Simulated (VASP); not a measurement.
A run of VASP 6.6.1 is set up as follows.

File INCAR:

```
PREC     = Accurate       # precision mode
ENCUT    = 520            # plane-wave cutoff, eV
EDIFF    = 1E-8           # SCF threshold, eV
ISMEAR   = -1             # smearing method
SIGMA    = 0.01           # smearing width, eV
LREAL    = Auto         
LASPH    = T              # aspherical terms in the spheres
NELM     = 100            # most SCF steps
ALGO     = Normal         # electronic algorithm
ISIF     = 2              # what is computed and relaxed
LWAVE    = F              # write WAVECAR
LCHARG   = F              # write CHGCAR
GGA      = PE             # functional
LEFG     = T            
NELECT   = 288.0        
NBANDS   = 166            # bands
LUSENCCL = F
```

KPOINTS

```
regular mesh
0
Gamma
  3 3 2
```

The input POSCAR:

```
Zn16S15Br
1.0
    7.6454000000      0.0000000000      0.0000000000
   -3.8227000000      6.6211106220      0.0000000000
    0.0000000000      0.0000000000     12.5200000000
Zn S Br
16 15 1
Direct
    0.0000000000      0.0000000000      0.0000000000
    0.0000000000      0.5000000000      0.0000000000
    0.5000000000      0.0000000000      0.0000000000
    0.5000000000      0.5000000000      0.0000000000
    0.0000000000      0.0000000000      0.5000000000
    0.0000000000      0.5000000000      0.5000000000
    0.5000000000      0.0000000000      0.5000000000
    0.5000000000      0.5000000000      0.5000000000
    0.1666666666      0.3333333334      0.2500000000
    0.1666666666      0.8333333334      0.2500000000
    0.6666666666      0.3333333334      0.2500000000
    0.6666666666      0.8333333334      0.2500000000
    0.3333333334      0.1666666666      0.7500000000
    0.3333333334      0.6666666666      0.7500000000
    0.8333333334      0.1666666666      0.7500000000
    0.8333333334      0.6666666666      0.7500000000
    0.0000000000      0.0000000000      0.1875000000
    0.0000000000      0.5000000000      0.1875000000
    0.5000000000      0.0000000000      0.1875000000
    0.5000000000      0.5000000000      0.1875000000
    0.0000000000      0.0000000000      0.6875000000
    0.0000000000      0.5000000000      0.6875000000
    0.5000000000      0.0000000000      0.6875000000
    0.5000000000      0.5000000000      0.6875000000
    0.1666666666      0.8333333334      0.4375000000
    0.6666666666      0.3333333334      0.4375000000
    0.6666666666      0.8333333334      0.4375000000
    0.3333333334      0.1666666666      0.9375000000
    0.3333333334      0.6666666666      0.9375000000
    0.8333333334      0.1666666666      0.9375000000
    0.8333333334      0.6666666666      0.9375000000
    0.1666666666      0.3333333334      0.4375000000
```

Potentials or basis: VASP PAW PBE potentials, release 64 (Zn, S, Br).

Run with:

```sh
$ cat potpaw_PBE.64/Zn/POTCAR potpaw_PBE.64/S/POTCAR potpaw_PBE.64/Br/POTCAR > POTCAR
$ mpirun -np 1 vasp_std > vasp.out
```

Question: What does it give for the largest force?

Answer: 2.245 eV/Å.

Electric field gradients, principal values (V/Å²):
```tsv
atom	least	middle	greatest (by size)
1 Zn	-3.266	-5.528	8.794
2 Zn	-3.264	-5.531	8.794
3 Zn	-2.513	-2.517	5.030
4 Zn	-3.266	-5.528	8.794
5 Zn	-13.933	-21.006	34.939
6 Zn	-13.936	-21.005	34.941
7 Zn	2.857	2.861	-5.719
8 Zn	-13.933	-21.006	34.939
9 Zn	-19.946	-19.950	39.897
10 Zn	-1.170	-4.394	5.564
11 Zn	-1.170	-4.394	5.564
12 Zn	-1.173	-4.391	5.564
13 Zn	0.194	3.242	-3.436
14 Zn	0.192	3.245	-3.436
15 Zn	0.192	3.245	-3.436
16 Zn	2.114	2.117	-4.231
17 S	-7.324	-8.455	15.779
18 S	-7.325	-8.454	15.779
19 S	1.141	1.142	-2.283
20 S	-7.324	-8.455	15.779
21 S	-9.529	-12.145	21.674
22 S	-9.529	-12.146	21.674
23 S	-2.918	-2.918	5.836
24 S	-9.529	-12.145	21.674
25 S	-8.806	-16.591	25.397
26 S	-8.806	-16.591	25.397
27 S	-8.806	-16.591	25.396
28 S	-2.129	-4.747	6.876
29 S	-2.129	-4.747	6.876
30 S	-2.129	-4.747	6.876
31 S	-5.881	-5.881	11.762
32 Br	7.287	7.288	-14.575
```

Caveat: the cell carries a net charge on a neutralising background, which shifts energy and pressure; without QUAD_EFG the Cq values of the log hold for a quadrupole moment of 1 mb, not for the nuclei.

Run time: the VASP run behind this (32 atoms in its input) took 2 min on one NVIDIA H100 GPU, with one MPI rank of Intel Xeon 8481C. The host was shared with other jobs, which can slow a run.
